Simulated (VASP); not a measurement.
Fe2O3: single point with PBE

Crystal: Fe2O3.

```
Fe O
1.0
     4.49565    0.00000    0.00000
     0.00000    4.49565    0.00000
     0.00000    0.00000    4.49565
Fe O
4 6
Direct
  0.25000 0.25000 0.25000
  0.75000 0.75000 0.25000
  0.75000 0.25000 0.75000
  0.25000 0.75000 0.75000
  0.50000 0.00000 0.00000
  0.00000 0.50000 0.00000
  0.00000 0.00000 0.50000
  0.50000 0.50000 0.00000
  0.50000 0.00000 0.50000
  0.00000 0.50000 0.50000
```

| Quantity | Value |
| --- | --- |
| Program | VASP 6.6.1 |
| Task | single point |
| Functional | PBE |
| Potentials or basis | VASP PAW PBE potentials, release 64 (Fe, O) |
| Cutoff | 520 eV |
| k mesh | 12 × 12 × 12 |
| Occupations | fermi-dirac, width 0.0612256 eV |
| Spin | no spin polarisation |
| Dipole correction | no |
| Further INCAR settings | ALGO = Normal; EDIFF = 1e-07; NBANDS = 45 |

```yaml
Pressure: 1.5 GPa
Band_gap_on_the_k_mesh: zero (band 34 reaches 5.27 eV, above the bottom of band 35 at 4.92 eV)
```

Levels at points of the mesh, in eV from the Fermi level:
```
           k point  band 30  band 31  band 32  band 33  band 34  band 35  band 36  band 37  band 38  band 39
(0.00, 0.00, 0.00)    -0.65    -0.45    -0.45    -0.45     0.34     0.34     0.34     0.59     0.59     2.44
(0.50, 0.00, 0.00)    -0.52    -0.34    -0.34     0.03     0.03     0.16     0.16     1.11     1.11     1.95
(0.50, 0.50, 0.00)    -0.57    -0.32    -0.32    -0.03    -0.03     0.09     0.09     1.44     1.44     1.69
(0.50, 0.50, 0.50)    -0.81    -0.62    -0.62    -0.62     0.05     0.05     0.05     0.81     0.81     0.81
```

Run time: 8.6 min on 1 thread of Oxide Virtual Turin-like Processor, on a shared host, peak memory 0.33 GiB.

Caveat: the run has no spin polarisation; semilocal functionals often make such compounds metallic where correlation or magnetic order opens a gap, which also shifts bond lengths. Spin polarisation is off, so any magnetic state and its effect on volume and gap are missing.
